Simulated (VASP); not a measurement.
Write the native input for VASP 6.6.1 that does the following.

| Quantity | Value |
| --- | --- |
| Task | single point |
| Functional | r2SCAN |
| Potentials or basis | VASP PAW PBE potentials, release 64 (Si, O) |
| Cutoff | 520 eV |
| k mesh | 6 × 6 × 6 |
| Occupations | gaussian, width 0.02 eV |
| Spin | no spin polarisation |
| Dipole correction | no |
| Further INCAR settings | ALGO = Normal; EDIFF = 1e-06; NBANDS = 44 |

SiO2:

```
CELL_PARAMETERS angstrom
-2.64224 3.47081 4.27330
2.64224 -3.47081 4.27330
2.64224 3.47081 -4.27330
ATOMIC_POSITIONS crystal
Si 0.84545 0.81710 0.02835
Si 0.71125 0.18290 0.52835
Si 0.15455 0.18290 0.97165
Si 0.28875 0.81710 0.47165
O 0.01733 0.76733 0.25000
O 0.98267 0.23267 0.75000
O 0.68055 0.50000 0.68055
O 0.31945 0.00000 0.81945
O 0.31945 0.50000 0.31945
O 0.68055 0.00000 0.18055
O 0.00000 0.00000 0.00000
O 0.50000 0.00000 0.50000
```

These files were run (other wordings do the same):

POSCAR

```
SiO2
1.0
   -2.6422361047      3.4708055769      4.2732983636
    2.6422361047     -3.4708055769      4.2732983636
    2.6422361047      3.4708055769     -4.2732983636
Si O
4 8
Direct
    0.8454545115      0.8171007403      0.0283537712
    0.7112530309      0.1828992597      0.5283537712
    0.1545454885      0.1828992597      0.9716462288
    0.2887469691      0.8171007403      0.4716462288
    0.0173263586      0.7673263586      0.2500000000
    0.9826736414      0.2326736414      0.7500000000
    0.6805500726      0.5000000000      0.6805500726
    0.3194499274      0.0000000000      0.8194499274
    0.3194499274      0.5000000000      0.3194499274
    0.6805500726      0.0000000000      0.1805500726
    0.0000000000      0.0000000000      0.0000000000
    0.5000000000      0.0000000000      0.5000000000
```

INCAR.step1

```
PREC = Accurate ; ENCUT = 520
ISMEAR = 0 ; SIGMA = 0.02
LREAL = F ; LASPH = T
NELM = 80 ; NBANDS = 44
GGA = PE ; ALGO = Normal
EDIFF = 1E-4 ; LWAVE = T
LCHARG = F
```

INCAR.step2

```
PREC = Accurate ; ENCUT = 520
EDIFF = 1E-6 ; ISMEAR = 0
SIGMA = 0.02 ; LREAL = F
LASPH = T ; NELM = 80
ALGO = Normal ; ISIF = 2
LWAVE = F ; LCHARG = T
METAGGA = R2SCAN ; LMIXTAU = T
LELF = T ; LVHAR = T
NBANDS = 44 ; ISTART = 1
```

KPOINTS

```
Automatic mesh
0
Gamma
  6 6 6
```

Potentials or basis: VASP PAW PBE potentials, release 64 (Si, O).

Launch:

```sh
$ cat potpaw_PBE.64/Si/POTCAR potpaw_PBE.64/O/POTCAR > POTCAR
$ cp INCAR.step1 INCAR
$ mpirun -np 1 vasp_std > vasp.out
$ cp INCAR.step2 INCAR
$ mpirun -np 1 vasp_std > vasp.out
```

It gave:

* Pressure: 12.3 GPa
* Largest force: 0.060 eV/Å
* Band gap on the k mesh: 6.18 eV (least direct gap 6.22 eV)

Caveat: the cell stands under pressure; the PAW data sets were made with another functional, which shifts forces and pressure a little.

Run time: 28 min on 1 thread of Intel Xeon 8259CL, on a shared host, peak memory 0.49 GiB.
